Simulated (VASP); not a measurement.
Input of a VASP 6.6.1 run:

The input INCAR:

```
ALGO = Normal
EDIFF = 1E-6
ENCUT = 500
GGA = PE
GGA_COMPAT = F
ISIF = 2
ISMEAR = 0
LASPH = T
LCHARG = F
LREAL = F
LWAVE = F
NBANDS = 16
NELM = 120
PREC = Accurate
SIGMA = 0.02
```

KPOINTS

```
k-points
0
Gamma
  8 8 8
```

Contents of POSCAR:

```
GaP
1.0
    0.0000000000      2.7525584882      2.7525584882
    2.7525584882      0.0000000000      2.7525584882
    2.7525584882      2.7525584882      0.0000000000
Ga P
1 1
Direct
    0.0000000000      0.0000000000      0.0000000000
    0.7500000000      0.7500000000      0.7500000000
```

Potentials or basis: VASP PAW PBE potentials, release 64 (Ga_d, P).

Launch:

```sh
$ cat potpaw_PBE.64/Ga_d/POTCAR potpaw_PBE.64/P/POTCAR > POTCAR
$ mpirun -np 1 vasp_std > vasp.out
```

Q: Predict the pressure.

A: 0.0 GPa.

Q: Estimate the band gap on the k mesh.

A: 1.58 eV.

A k mesh can miss the band edges.

Timing: the PBE single point behind this (2 atoms in its input) took 13 s of wall time on one MPI rank of Intel Xeon 8259CL. The host was shared with other jobs.
